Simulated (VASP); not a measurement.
A run of VASP 6.6.1 is set up as follows.

INCAR

```
SYSTEM = SiBF
PREC = Accurate
ENCUT = 1350
EDIFF = 1E-7
ISMEAR = 0
SIGMA = 0.1
LREAL = .False.
LASPH = .True.
NELM = 120
ALGO = Normal
ISIF = 3
LWAVE = .False.
LCHARG = .False.
GGA = PE
IBRION = 2
NSW = 90
EDIFFG = -0.04
GGA_COMPAT = .False.
NELMIN = 4
```

The input KPOINTS:

```
regular mesh
0
Gamma
  8 6 4
  0 0 0
```

The input POSCAR:

```
SiBF
1.0
    2.4355821600      0.0000000000      0.0000000000
    0.0000000000      3.3593380000      0.0000000000
    0.0000000000      0.0000000000      4.7585269100
Si B F
1 1 1
Direct
    0.0000000000      0.5000000000      0.0000000000
    0.5000000000      0.0000000000      0.0000000000
    0.0000000000      0.0000000000      0.0000000000
```

Potentials or basis: VASP PAW PBE potentials, release 64 (Si, B_h, F_h).

Command:

```console
$ cat potpaw_PBE.64/Si/POTCAR potpaw_PBE.64/B_h/POTCAR potpaw_PBE.64/F_h/POTCAR > POTCAR
$ mpirun -np 1 vasp_std > vasp.out
```

(1) Estimate the space group after relaxing (to 0.1 Å).

(2) What does it give for the relaxed volume?

(3) Estimate the relaxed cell.

Answers

(1) Pmmm (No. 47).

(2) 11.57 Å³/atom.

(3) a = 3.659 Å, b = 4.200 Å, c = 2.258 Å, α = 90.00°, β = 90.00°, γ = 90.00°.

Caveat: a cell axis changed by over 15 % at a fixed basis, so the end point is rough.

The PBE cell relaxation behind this (3 atoms in its input) took 21 min on one MPI rank of AMD EPYC 9R45 (Zen 5). The host was shared, so the time is rough.
